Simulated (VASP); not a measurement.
# Mg2Sn (Fm-3m) in VASP: elastic constants with LDA

Aim: the elastic constants of Mg2Sn with LDA.

All numbers are computed with VASP 6.6.1; they aren't measurements. Logs are shortened: lines on timing, memory, paths and dates and some standing lists are left out, and cuts for length are marked.

## Step 1: The cell of the first run

The structure is cubic, space group Fm-3m (No. 225). The conventional cell has a = 6.665 Å, b = 6.665 Å, c = 6.665 Å, α = 90.00°, β = 90.00°, γ = 90.00°. Within 3.8 Å of Mg (site symmetry -43m) lie 4 Sn at 2.89 Å and 6 Mg at 3.33 Å. Sn (site symmetry m-3m) has 8 Mg at 2.89 Å within 3.8 Å.

## Step 2: Elastic constants, LDA

INCAR reads:

```
PREC = Accurate
ENCUT = 600
EDIFF = 1E-8
ISMEAR = -1
SIGMA = 0.1
LREAL = False
LASPH = True
NELM = 120
ALGO = Normal
ISIF = 3
LWAVE = False
LCHARG = False
GGA = CA
IBRION = 6
NFREE = 2
POTIM = 0.015
NSW = 1
GGA_COMPAT = False
```

KPOINTS reads:

```
regular mesh
0
Gamma
  12 12 12
```

POSCAR reads:

```
Mg2Sn
1.0
    0.0000000000      3.3323612206      3.3323612206
    3.3323612206      0.0000000000      3.3323612206
    3.3323612206      3.3323612206      0.0000000000
Mg Sn
2 1
Direct
    0.2500000000      0.2500000000      0.2500000000
    0.7500000000      0.7500000000      0.7500000000
    0.0000000000      0.0000000000      0.0000000000
```

Potentials or basis: VASP PAW LDA potentials, release 64 (Mg, Sn_d).

Run with:

```sh
> cat potpaw_LDA.64/Mg/POTCAR potpaw_LDA.64/Sn_d/POTCAR > POTCAR
> mpirun -np 1 vasp_std > vasp.out
```

OUTCAR:

```text
PREC = Accurate
   ENCUT = 600
   EDIFF = 1E-8
   ISMEAR = -1
   LREAL = False
   LASPH = True
   NELM = 120
   ISIF = 3
   GGA = CA
   IBRION = 6
   NFREE = 2
   POTIM = 0.015
   NSW = 1

 ion  position               nearest neighbor table
   1  0.250  0.250  0.250-   3 2.89   3 2.89   3 2.89   3 2.89   2 3.33   2 3.33   2 3.33   2 3.33
                             2 3.33   2 3.33
   2  0.750  0.750  0.750-   3 2.89   3 2.89   3 2.89   3 2.89   1 3.33   1 3.33   1 3.33   1 3.33
                             1 3.33   1 3.33
   3  0.000  0.000  0.000-   2 2.89   2 2.89   2 2.89   1 2.89   2 2.89   1 2.89   1 2.89   1 2.89

  LATTYP: Found a face centered cubic cell.
 ALAT       =     6.6647224412

  Lattice vectors:

 A1 = (   0.0000000000,   3.3323612206,   3.3323612206)
 A2 = (   3.3323612206,   0.0000000000,   3.3323612206)
 A3 = (   3.3323612206,   3.3323612206,   0.0000000000)

Analysis of symmetry for initial positions (statically):
=====================================================================
 Subroutine PRICEL returns:
 Original cell was already a primitive cell.

 Routine SETGRP: Setting up the symmetry group for a
 face centered cubic supercell.

 Subroutine GETGRP returns: Found 48 space group operations
 (whereof 48 operations were pure point group operations)
 out of a pool of 48 trial point group operations.

The static configuration has the point symmetry O_h .

Analysis of symmetry for dynamics (positions and initial velocities):
=====================================================================
 Subroutine PRICEL returns:
 Original cell was already a primitive cell.

 Routine SETGRP: Setting up the symmetry group for a
 face centered cubic supercell.

 Subroutine GETGRP returns: Found 48 space group operations
 (whereof 48 operations were pure point group operations)
 out of a pool of 48 trial point group operations.

The dynamic configuration has the point symmetry O_h .

 Subroutine INISYM returns: Found 48 space group operations
 (whereof 48 operations are pure point group operations),
 and found     1 'primitive' translations

----------------------------------------------------------------------------------------

                                     Primitive cell

  volume of cell :      74.0093

  direct lattice vectors                    reciprocal lattice vectors
     0.000000000  3.332361221  3.332361221    -0.150043758  0.150043758  0.150043758
     3.332361221  0.000000000  3.332361221     0.150043758 -0.150043758  0.150043758
     3.332361221  3.332361221  0.000000000     0.150043758  0.150043758 -0.150043758

  length of vectors
     4.712670433  4.712670433  4.712670433     0.259883412  0.259883412  0.259883412

  position of ions in fractional coordinates (direct lattice)
     0.250000000  0.250000000  0.250000000
     0.750000000  0.750000000  0.750000000
     0.000000000  0.000000000  0.000000000

  ion indices of the primitive-cell ions
   primitive index   ion index
                 1           1
                 2           2
                 3           3

----------------------------------------------------------------------------------------

 KPOINTS: regular mesh

Automatic generation of k-mesh.
 Grid dimensions read from file:
 generate k-points for:   12   12   12

 Generating k-lattice:

  Cartesian coordinates                     Fractional coordinates (reciprocal lattice)
    -0.012503646  0.012503646  0.012503646     0.083333333  0.000000000  0.000000000
     0.012503646 -0.012503646  0.012503646     0.000000000  0.083333333  0.000000000
     0.012503646  0.012503646 -0.012503646     0.000000000  0.000000000  0.083333333

  Length of vectors
     0.021656951  0.021656951  0.021656951

  Shift w.r.t. Gamma in fractional coordinates (k-lattice)
     0.000000000  0.000000000  0.000000000

 Subroutine IBZKPT returns following result:
 ===========================================

 Found     72 irreducible k-points:
[... 63 lines left out ...]
   IALGO  =     38    algorithm
   IMIX   =      4    mixing-type and parameters
     AMIX     =   0.40;   BMIX     =  1.00
     AMIX_MAG =   1.60;   BMIX_MAG =  1.00
  volume/ion in A,a.u.               =      24.67       166.48
  Fermi-wavevector in a.u.,A,eV,Ry     =   1.021889  1.931090 14.207972  1.044257
  Thomas-Fermi vector in A             =   2.155538
   LORBIT       =      0    0 simple, 1 ext, 2 COOP (PROOUT), +10 PAW based schemes
   GGA     = CA    functional components
   LHFCALC =     F    Hartree Fock is set to
   AEXX    =    0.0000 exact exchange contribution
   IVDW    =     0    specifies the selected vdW correction
   LEPSILON=     F    determine dielectric tensor
   LRPA    =     F    only Hartree local field effects (RPA)
 finite differences with symmetry
 non-spin polarized calculation
  energy-cutoff  :      600.00
  volume of cell :       74.01
 maximum number of plane-waves:      2497
 NGX is ok and might be reduce to    40

--------------------------------------- Ionic step        1  -------------------------------------------

 number of electron      17.9999999 magnetization

 Free energy of the ion-electron system (eV)
  ---------------------------------------------------
  ext. energy  EPLUGINS =         0.00000000
  ---------------------------------------------------
  free energy    TOTEN  =        -8.94270568 eV

  energy without entropy =       -8.93255725  energy(sigma->0) =       -8.93763146

------------------------ aborting loop because EDIFF is reached ----------------------------------------

  FORCE on cell =-STRESS in cart. coord.  units (eV):
  Direction    XX          YY          ZZ          XY          YZ          ZX
  --------------------------------------------------------------------------------------
  -------------------------------------------------------------------------------------
  Total       -0.1284604     -0.1284604     -0.1284604      0.0000000      0.0000000     -0.0000000
  in kB       -2.7809529     -2.7809529     -2.7809529      0.0000000      0.0000000     -0.0000000
  external PRESSURE =      -2.7809529 kB  Pullay stress =       0.0000000 kB
[... 92 lines left out ...]
  FREE ENERGIE OF THE ION-ELECTRON SYSTEM (eV)
  ---------------------------------------------------
  free  energy   TOTEN  =        -8.9403893378 eV

  energy  without entropy=       -8.9304561542  energy(sigma->0) =       -8.93542275

[... ionic steps 4 to 14 ...]

--------------------------------------- Ionic step       15  -------------------------------------------

 number of electron      17.9999999 magnetization

------------------------ aborting loop because EDIFF is reached ----------------------------------------
[... 69 lines left out ...]
--------------------------------------- Ionic step       17  -------------------------------------------

 number of electron      18.0000000 magnetization

 Free energy of the ion-electron system (eV)
  ---------------------------------------------------
  ext. energy  EPLUGINS =         0.00000000
  ---------------------------------------------------
  free energy    TOTEN  =        -8.94215799 eV

  energy without entropy =       -8.93201021  energy(sigma->0) =       -8.93708410

 E-fermi :   4.3606     XC(G=0):  -9.1366

 val. band max:        4.3526865060   @ k =   0.4167   0.4167   0.0000
 cond. band min:       4.3786732391   @ k =   0.0000   0.0000   0.0000
 fundamental gap:      0.0259867331
 Fermi energy:         4.3606104087

 k-point     1 :       0.0000    0.0000    0.0000
  band No.  band energies     occupation
      1     -16.5426      2.00000
      2     -16.5425      2.00000
      3     -16.5425      2.00000
      4     -16.4980      2.00000
      5     -16.4980      2.00000
      6      -4.9514      2.00000
      7       4.3787      0.90993
      8       4.3787      0.90993
      9       4.3791      0.90763
     10       5.9304      0.00000
     11       6.6128      0.00000
     12       6.6131      0.00000
     13       6.6131      0.00000
[... 354 lines left out ...]
  band No.  band energies     occupation
      1     -16.5412      2.00000
      2     -16.5390      2.00000
      3     -16.5378      2.00000
      4     -16.4977      2.00000
      5     -16.4970      2.00000
      6      -3.4997      2.00000
      7      -0.3153      2.00000
      8       2.0151      2.00000
      9       3.2125      1.99998
     10       5.5957      0.00001
     11       7.1002      0.00000
     12       7.4460      0.00000
     13       9.7113      0.00000

 [... further k-points ...]
[... 5 lines left out ...]
  --------------------------------------------------------------------------------------
  -------------------------------------------------------------------------------------
  Total       -0.1280169     -0.1266568     -0.1266568      0.0000000      0.0000000      0.0000000
  in kB       -2.7713527     -2.7419079     -2.7419079      0.0000000      0.0000000      0.0000000
  external PRESSURE =      -2.7517228 kB  Pullay stress =       0.0000000 kB
[... 18 lines left out ...]
  FREE ENERGIE OF THE ION-ELECTRON SYSTEM (eV)
  ---------------------------------------------------
  free  energy   TOTEN  =        -8.9421579906 eV

  energy  without entropy=       -8.9320102087  energy(sigma->0) =       -8.93708410

 INTERNAL STRAIN TENSORS FROM STRAINED CELLS
 ============================================

 INTERNAL STRAIN TENSOR FOR ION    1 for displacements in x,y,z  (eV/Angst):
          X           Y           Z          XY          YZ          ZX
  --------------------------------------------------------------------------------
  x     0.00000    -0.00000     0.00000     0.00000    -2.68059    -0.00000
  y     0.00000    -0.00000     0.00000    -0.00000     0.00000    -2.68059
  z     0.00000    -0.00000    -0.00000    -2.68044     0.00000     0.00000

 INTERNAL STRAIN TENSORS FROM DISPLACED ATOMS
 ============================================

 INTERNAL STRAIN TENSOR FOR ION    1 for displacements in x,y,z  (eV/Angst):
          X           Y           Z          XY          YZ          ZX
  --------------------------------------------------------------------------------
  x     0.00000    -0.00000    -0.00000     0.00000    -2.67198     0.00000
  y     0.00000     0.00000     0.00000     0.00000     0.00000    -2.67198
  z     0.00000     0.00000     0.00000    -2.67198     0.00000     0.00000

 INTERNAL STRAIN TENSOR FOR ION    3 for displacements in x,y,z  (eV/Angst):
          X           Y           Z          XY          YZ          ZX
  --------------------------------------------------------------------------------
  x     0.00000     0.00000     0.00000     0.00000     0.00000     0.00000
  y     0.00000     0.00000     0.00000     0.00000     0.00000     0.00000
  z     0.00000     0.00000     0.00000     0.00000     0.00000     0.00000

 Eigenvectors and eigenvalues of the dynamical matrix
 ----------------------------------------------------

   1 f  =    6.600479 THz    41.472031 2PiTHz  220.168273 cm-1    27.297375 meV
             X         Y         Z           dx          dy          dz
      1.666181  1.666181  1.666181     0.124324   -0.040677   -0.694902
      4.998542  4.998542  4.998542    -0.124324    0.040677    0.694902
      0.000000  0.000000  0.000000    -0.000000   -0.000000    0.000000
[... 43 lines left out ...]
   9 f/i=    0.002811 THz     0.017664 2PiTHz    0.093776 cm-1     0.011627 meV
             X         Y         Z           dx          dy          dz
      1.666181  1.666181  1.666181     0.150902    0.252695    0.241697
      4.998542  4.998542  4.998542     0.150902    0.252695    0.241697
      0.000000  0.000000  0.000000     0.333847    0.559050    0.534717

--------------------------------------------------------------------------------------------------------

 ELASTIC MODULI CONTR FROM IONIC RELAXATION (kBar)
 Direction    XX          YY          ZZ          XY          YZ          ZX
 --------------------------------------------------------------------------------
 XX          -0.0000      0.0000      0.0000      0.0000      0.0000      0.0000
 YY           0.0000     -0.0000     -0.0000      0.0000     -0.0000      0.0000
 ZZ           0.0000     -0.0000     -0.0000      0.0000     -0.0000      0.0000
 XY           0.0000      0.0000      0.0000    -71.3471      0.0000     -0.0000
 YZ           0.0000     -0.0000     -0.0000      0.0000    -71.3471     -0.0000
 ZX           0.0000      0.0000      0.0000     -0.0000     -0.0000    -71.3471
 --------------------------------------------------------------------------------

 TOTAL ELASTIC MODULI (kBar)
 Direction    XX          YY          ZZ          XY          YZ          ZX
 --------------------------------------------------------------------------------
 XX         803.3997    298.3492    298.3492      0.0000      0.0000      0.0000
 YY         298.3492    803.3997    298.3492     -0.0000     -0.0000     -0.0000
 ZZ         298.3492    298.3492    803.3997      0.0000     -0.0000      0.0000
 XY           0.0000     -0.0000      0.0000    330.4013      0.0000     -0.0000
 YZ           0.0000     -0.0000     -0.0000      0.0000    330.4013     -0.0000
 ZX           0.0000     -0.0000      0.0000     -0.0000     -0.0000    330.4013
 --------------------------------------------------------------------------------
```

Wall time 30 min (1 thread of AMD EPYC 9R45 (Zen 5), shared host); peak memory 0.97 GiB.

What came out:

| Quantity | Value |
| --- | --- |
| Elastic constants C11, C12, C44 | 80, 30, 33 GPa |
| Voigt bulk modulus | 47 GPa |
| Highest phonon frequency at Γ | 220 cm⁻¹ |

Phonon frequencies in cm⁻¹ (negative: imaginary):
```tsv
q point	frequencies
(0.000, 0.000, 0.000)	0 0 0 196 196 196 220 220 220
```

Elastic tensor in Voigt notation (GPa, in the Cartesian axes of the cell as first typed):
```
80 30 30  0  0  0
30 80 30  0  0  0
30 30 80  0  0  0
 0  0  0 33  0  0
 0  0  0  0 33  0
 0  0  0  0  0 33
```

Clamped-ion elastic tensor (GPa):
```
80 30 30  0  0  0
30 80 30  0  0  0
30 30 80  0  0  0
 0  0  0 40  0  0
 0  0  0  0 40  0
 0  0  0  0  0 40
```

Caveat: spin-orbit coupling is left out, which moves the levels of the heavy elements.
